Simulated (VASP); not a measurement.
# TiSe2: single point with SVWN5

The system is TiSe2.

```xyz
3
Lattice="3.5360 0.0000 0.0000 -1.7680 3.0623 0.0000 0.0000 0.0000 6.0040" Properties=species:S:1:pos:R:3 pbc="T T T"
Se    1.7680    1.0208    4.4718
Se    0.0000    2.0415    1.5322
Ti    0.0000    0.0000    0.0000
```

```yaml
Program: VASP 6.6.1
Task: single point
Functional: SVWN5
Potentials_or_basis: VASP PAW PBE potentials, release 64 (Se, Ti_sv)
Cutoff: 500 eV
k_mesh: 9 × 9 × 5
Occupations: fermi-dirac, width 0.05 eV
Spin: no spin polarisation
```

```
Pressure               : -4.6 GPa
Largest force          : 0.256 eV/Å
Band gap on the k mesh : zero (bands 12 and 13 overlap by 0.59 eV)
```

Forces in eV/Å, atoms in the order of the input:
```
Se   0.000  0.000  0.256
Se   0.000  0.000 -0.256
Ti   0.000  0.000  0.000
```

Stress tensor (GPa, compression positive):
```
-5.02  0.00  0.00
 0.00 -5.02  0.00
 0.00  0.00 -3.89
```

Levels at points of the mesh, in eV from the Fermi level:
| k point | band 8 | band 9 | band 10 | band 11 | band 12 | band 13 | band 14 | band 15 | band 16 | band 17 |
| --- | --- | --- | --- | --- | --- | --- | --- | --- | --- | --- |
| (0.00, 0.00, 0.00) | -2.26 | -2.26 | 0.25 | 0.45 | 0.45 | 0.54 | 0.54 | 0.62 | 3.36 | 3.36 |

It took 32 s on 1 thread of AMD EPYC 9R45 96-Core Processor (Zen 5), with other jobs on the host, peak memory 0.16 GiB.

Caveat: the cell stands under tension; the PAW data sets were made with another functional, which shifts forces and pressure a little.
